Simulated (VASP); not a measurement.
# AlP in VASP: further runs

AlP is run at these levels: PBE+D3(BJ); tasks: single point.

Everything below comes from runs of VASP 6.6.1. Logs are shortened: lines on timing, memory, paths and dates and some standing lists are left out, and cuts for length are marked.

**1. The cell of the first run**

The cell holds a slab with vacuum, 4 atoms: a = 3.926 Å, b = 3.926 Å, c = 17.518 Å, α = 90.00°, β = 90.00°, γ = 120.00°.

**2. Single point, PBE+D3(BJ) (layers slid over each other)**

Input file INCAR:

```
SYSTEM = AlP
PREC = Accurate
ENCUT = 400
EDIFF = 1E-6
ISMEAR = 0
SIGMA = 0.05
LREAL = .FALSE.
LASPH = .TRUE.
NELM = 120
ALGO = Normal
ISIF = 2
LWAVE = .FALSE.
LCHARG = .FALSE.
LDIPOL = .TRUE.
IDIPOL = 3
DIPOL = 0.5 0.5 0.372
GGA = PE
IVDW = 12
NBANDS = 16
GGA_COMPAT = .FALSE.
NELMDL = -8
```

Input file KPOINTS:

```
regular mesh
0
G
  9 9 1
  0 0 0
```

Input file POSCAR:

```
AlP
1.0
    3.9263063743      0.0000000000      0.0000000000
   -1.9631531871      3.4002810632      0.0000000000
    0.0000000000      0.0000000000     17.5175104706
Al P
2 2
Direct
    0.3333333333      0.6666666667      0.2573856167
    1.0000000000      1.0000000000      0.4862283647
    0.6666666667      0.3333333333      0.2568858176
    0.6666666667      1.3333333333      0.4857285657
```

Potentials or basis: VASP PAW PBE potentials, release 64 (Al, P).

On the command line:

```sh
> cat potpaw_PBE.64/Al/POTCAR potpaw_PBE.64/P/POTCAR > POTCAR
> mpirun -np 1 vasp_std > vasp.out
```

OUTCAR:

```text
SYSTEM = AlP
   PREC = Accurate
   ENCUT = 400
   EDIFF = 1E-6
   ISMEAR = 0
   LREAL = .FALSE.
   LASPH = .TRUE.
   NELM = 120
   ISIF = 2
   GGA = PE
   IVDW = 12
   NELMDL = -8
 IVDW          = 12

 ion  position               nearest neighbor table
   1  0.333  0.667  0.257-   3 2.27   3 2.27   3 2.27
   2  0.000  0.000  0.486-   4 2.27   4 2.27   4 2.27
   3  0.667  0.333  0.257-   1 2.27   1 2.27   1 2.27
   4  0.667  0.333  0.486-   2 2.27   2 2.27   2 2.27

  LATTYP: Found a hexagonal cell.
 ALAT       =     3.9263063743
 C/A-ratio  =     4.4615750277

  Lattice vectors:

 A1 = (   3.9263063743,   0.0000000000,   0.0000000000)
 A2 = (  -1.9631531871,   3.4002810632,   0.0000000000)
 A3 = (   0.0000000000,   0.0000000000,  17.5175104706)

Analysis of symmetry for initial positions (statically):
=====================================================================
 Subroutine PRICEL returns:
 Original cell was already a primitive cell.

 Routine SETGRP: Setting up the symmetry group for a
 hexagonal supercell.

 Subroutine GETGRP returns: Found  6 space group operations
 (whereof  6 operations were pure point group operations)
 out of a pool of 24 trial point group operations.

The static configuration has the point symmetry C_3v.

Analysis of symmetry for dynamics (positions and initial velocities):
=====================================================================
 Subroutine PRICEL returns:
 Original cell was already a primitive cell.

 Routine SETGRP: Setting up the symmetry group for a
 hexagonal supercell.

 Subroutine GETGRP returns: Found  6 space group operations
 (whereof  6 operations were pure point group operations)
 out of a pool of 24 trial point group operations.

The dynamic configuration has the point symmetry C_3v.

 Subroutine INISYM returns: Found  6 space group operations
 (whereof  6 operations are pure point group operations),
 and found     1 'primitive' translations

----------------------------------------------------------------------------------------

                                     Primitive cell

  volume of cell :     233.8683

  direct lattice vectors                    reciprocal lattice vectors
     3.926306374  0.000000000  0.000000000     0.254692300  0.147046668  0.000000000
    -1.963153187  3.400281063  0.000000000     0.000000000  0.294093336  0.000000000
     0.000000000  0.000000000 17.517510471     0.000000000  0.000000000  0.057085737
[... 82 lines left out ...]
   ISYM   =      2    0-nonsym 1-usesym 2-fastsym
   POTIM  = 0.5000    time-step for ionic-motion
   TEBEG  =    0.0;   TEEND  =   0.0 temperature during run
   PSTRESS=    0.0 pullay stress
   NELECT =      16.0000    total number of electrons
   NUPDOWN=      -1.0000    fix difference up-down
   EMIN   =  10.00;   EMAX   =-10.00  energy-range for DOS
   EFERMI =   0.00;   METHOD = LEGACY
   ISMEAR =     0;   SIGMA  =   0.05  broadening in eV -4-tet -1-fermi 0-gaus
   EFERMI_NEDOS =   21; number of points for ismear=-14 and -15
   IALGO  =     38    algorithm
   IMIX   =      4    mixing-type and parameters
     AMIX     =   0.40;   BMIX     =  1.00
     AMIX_MAG =   1.60;   BMIX_MAG =  1.00
  volume/ion in A,a.u.               =      58.47       394.56
  Fermi-wavevector in a.u.,A,eV,Ry     =   0.669562  1.265289  6.099679  0.448314
  Thomas-Fermi vector in A             =   1.744815
   LORBIT       =      0    0 simple, 1 ext, 2 COOP (PROOUT), +10 PAW based schemes
   GGA     = PE    functional components
   LHFCALC =     F    Hartree Fock is set to
   AEXX    =    0.0000 exact exchange contribution
   IVDW    =    12    specifies the selected vdW correction
   LEPSILON=     F    determine dielectric tensor
   LRPA    =     F    only Hartree local field effects (RPA)
 non-spin polarized calculation
 Gauss-broadening in eV      SIGMA  =   0.05
  energy-cutoff  :      400.00
  volume of cell :      233.87
 maximum number of plane-waves:      4281
 NGX is ok and might be reduce to    28
   NGX = 13   NGY = 13   NGZ = 57

 number of electron      16.0000000 magnetization

 dipolmoment           0.000000      0.000000     -0.003225 electrons x Angstroem

 Free energy of the ion-electron system (eV)
  ---------------------------------------------------
  ext. energy  EPLUGINS =         0.00000000
  ---------------------------------------------------
  free energy    TOTEN  =       -18.57719307 eV

  energy without entropy =      -18.57719307  energy(sigma->0) =      -18.57719307

 E-fermi :  -1.1960     XC(G=0):  -4.1731

 val. band max:       -1.4542246916   @ k =   0.3333   0.3333   0.0000
 cond. band min:       0.1758376167   @ k =   0.4444   0.1111   0.0000
 fundamental gap:      1.6300623082
 Fermi energy:        -1.1960458386

 k-point     1 :       0.0000    0.0000    0.0000
  band No.  band energies     occupation
      1     -12.5928      2.00000
      2     -12.4313      2.00000
      3      -4.3751      2.00000
      4      -3.2132      2.00000
      5      -2.8693      2.00000
      6      -2.8693      2.00000
[... 205 lines left out ...]
      3      -6.9811      2.00000
      4      -6.9594      2.00000
      5      -5.4174      2.00000
      6      -5.3953      2.00000
[... 8 lines left out ...]
     15       4.7330      0.00000
     16       4.7354      0.00000

------------------------ aborting loop because EDIFF is reached ----------------------------------------

 vacuum level on the upper side and lower side of the slab       (xc-potential included)        -0.159        -0.118

 Edisp (eV)   -0.68695

 E8    (eV) :    -0.2927

  FORCE on cell =-STRESS in cart. coord.  units (eV):
  Direction    XX          YY          ZZ          XY          YZ          ZX
  --------------------------------------------------------------------------------------
  -------------------------------------------------------------------------------------
  Total      -0.33237    -0.33237     0.42876    -0.00000    -0.00000     0.00000
  in kB      -2.27699    -2.27699     2.93736    -0.00000    -0.00000     0.00000
  external pressure =       -0.54 kB  Pullay stress =        0.00 kB

 VOLUME and BASIS-vectors are now :
 -----------------------------------------------------------------------------
  energy-cutoff  :      400.00
  volume of cell :      233.87
      direct lattice vectors                 reciprocal lattice vectors
     3.926306374  0.000000000  0.000000000     0.254692300  0.147046668  0.000000000
    -1.963153187  3.400281063  0.000000000     0.000000000  0.294093336  0.000000000
     0.000000000  0.000000000 17.517510471     0.000000000  0.000000000  0.057085737

 POSITION                                       TOTAL-FORCE (eV/Angst)
 -----------------------------------------------------------------------------------
     -0.00000      2.26685      4.50876         0.000000     -0.000000     -0.026293
      0.00000      0.00000      8.51751        -0.000000      0.000000      0.025988
      1.96315      1.13343      4.50000         0.000000     -0.000000     -0.085766
      1.96315      1.13343      8.50876         0.000000     -0.000000      0.086071
 -----------------------------------------------------------------------------------
    total drift:                                0.000000     -0.000000     -0.000180

  FREE ENERGIE OF THE ION-ELECTRON SYSTEM (eV)
  ---------------------------------------------------
  free  energy   TOTEN  =       -19.2641392281 eV

  energy  without entropy=      -19.2641392281  energy(sigma->0) =      -19.26413923

 vacuum level on the upper side and lower side of the slab         3.387         3.431
```

OSZICAR:

```text
N       E                     dE             d eps       ncg     rms          rms(c)
DAV:   1     0.601566278113E+02    0.60157E+02   -0.42262E+03   384   0.571E+02
DAV:   2    -0.125693022441E+02   -0.72726E+02   -0.64096E+02   528   0.115E+02
DAV:   3    -0.196558067103E+02   -0.70865E+01   -0.70053E+01   552   0.380E+01
[... 15 lines left out ...]
DAV:  19    -0.185771161450E+02   -0.87452E-04   -0.34364E-06   488   0.655E-03    0.382E-03
DAV:  20    -0.185771811392E+02   -0.64994E-04   -0.36297E-06   488   0.513E-03    0.167E-03
DAV:  21    -0.185771898381E+02   -0.86989E-05   -0.19442E-07   416   0.152E-03    0.733E-04
DAV:  22    -0.185771930042E+02   -0.31660E-05   -0.18362E-07   392   0.144E-03    0.188E-04
DAV:  23    -0.185771930735E+02   -0.69370E-07   -0.19632E-08   424   0.600E-04
   1 F= -.19264139E+02 E0= -.19264139E+02  d E =-.183464E-14
```

stdout:

```text
POSCAR found type information on POSCAR AlP
 POSCAR found :  2 types and       4 ions
 scaLAPACK will be used
 LDA part: xc-table for (Slater+PW92), standard interpolation
 POSCAR, INCAR and KPOINTS ok, starting setup
 FFT: planning ... GRIDC
 FFT: planning ... GRID_SOFT
 FFT: planning ... GRID
 WAVECAR not read
 entering main loop
```

It took 57 s on 1 thread of Intel Xeon (Emerald Rapids), shared host; peak memory 0.29 GiB.

Results:

| Item | Value |
| --- | --- |
| Free energy | -19.2641 eV |
| Largest force | 0.086 eV/Å |
| Band gap on the k mesh | 1.63 eV (least direct gap 1.87 eV) |
| Dispersion energy per atom | -0.172 eV |

Forces on the atoms (eV/Å):
```
Al   0.000  0.000 -0.026
Al   0.000  0.000  0.026
P    0.000  0.000 -0.086
P    0.000  0.000  0.086
```

Caveat: the cell differs from its parent crystal (layers slid over each other).

**3. Single point, PBE+D3(BJ)**

Input file INCAR:

```
  ALGO = Normal
  DIPOL = 0.5 0.5 0.372
  EDIFF = 1E-6
  ENCUT = 400
  GGA = PE
  GGA_COMPAT = F
  IDIPOL = 3
  ISIF = 2
  ISMEAR = 0
  IVDW = 12
  LASPH = T
  LCHARG = F
  LDIPOL = T
  LREAL = F
  LWAVE = F
  NBANDS = 16
  NELM = 120
  NELMDL = -8
  PREC = Accurate
  SIGMA = 0.05
```

Input file KPOINTS:

```
k-points
0
Gamma
  9 9 1
```

Input file POSCAR:

```
AlP
1.0
    3.9263063743      0.0000000000      0.0000000000
   -1.9631531871      3.4002810632      0.0000000000
    0.0000000000      0.0000000000     17.5175104706
Al P
2 2
Direct
    0.3333333333      0.6666666667      0.2573856167
    0.6666666667      1.3333333333      0.4862283647
    0.6666666667      0.3333333333      0.2568858176
    0.3333333333      1.6666666667      0.4857285657
```

Potentials or basis: VASP PAW PBE potentials, release 64 (Al, P).

On the command line:

```sh
> cat potpaw_PBE.64/Al/POTCAR potpaw_PBE.64/P/POTCAR > POTCAR
> mpirun -np 1 vasp_std > vasp.out
```

Run time: 50 s. Hardware: 1 thread of Intel Xeon 8481C, shared host; peak memory 0.29 GiB.

It converged, with:

```
Free energy                : -19.4388 eV
Largest force              : 0.225 eV/Å
Band gap on the k mesh     : 2.27 eV (least direct gap 2.39 eV)
Dispersion energy per atom : -0.171 eV
```

Forces in eV/Å, atoms in the order of the input:
```
Al   0.000  0.000  0.225
Al   0.000  0.000 -0.225
P    0.000  0.000  0.037
P    0.000  0.000 -0.037
```

Levels at points of the mesh, in eV from the valence-band top:
```
           k point  band 5  band 6  band 7  band 8  band 9  band 10  band 11  band 12
(0.00, 0.00, 0.00)   -0.97   -0.97   -0.89   -0.89    2.36     2.60     4.52     4.52
```
